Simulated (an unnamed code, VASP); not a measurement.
**Two plane-wave programs on Cl**

```
CELL_PARAMETERS angstrom
6.39458 0.00000 0.00000
-3.19729 5.53787 0.00000
0.00000 0.00000 2.25651
ATOMIC_POSITIONS crystal
Cl 0.00000 0.00000 0.00000
Cl 0.33333 0.66667 0.50000
Cl 0.66667 0.33333 0.50000
```

Alike in both runs: functional PBEsol; k mesh 9 × 9 × 20; occupations gaussian, width 0.1 eV; no spin polarisation.

The unnamed code relaxed the structure, and its values are those at the end. VASP's run is a single point on that final structure, the one shown.

|  | VASP | unnamed code |
| --- | --- | --- |
| version | VASP 6.6.1 | unnamed code |
| potentials or method | VASP PAW PBE potentials, release 64 (Cl) | scalar-relativistic, plane waves, PAW |
| plane-wave cutoff (eV) | 500 | 420 |
| valence electrons in the cell | 21 | 21 |

|  | VASP | unnamed code | unnamed code less VASP |
| --- | --- | --- | --- |
| gap on the k mesh at the Fermi level (eV) | none | none | - |
| pressure (GPa) | -0.2 | 0.0 | +0.16 |

VASP's potentials were made for PBE, not for PBEsol. A gap of «none» marks a metal or a gap that the smearing closes. With one functional, cell and mesh, what is left measures potentials, basis and numerics.
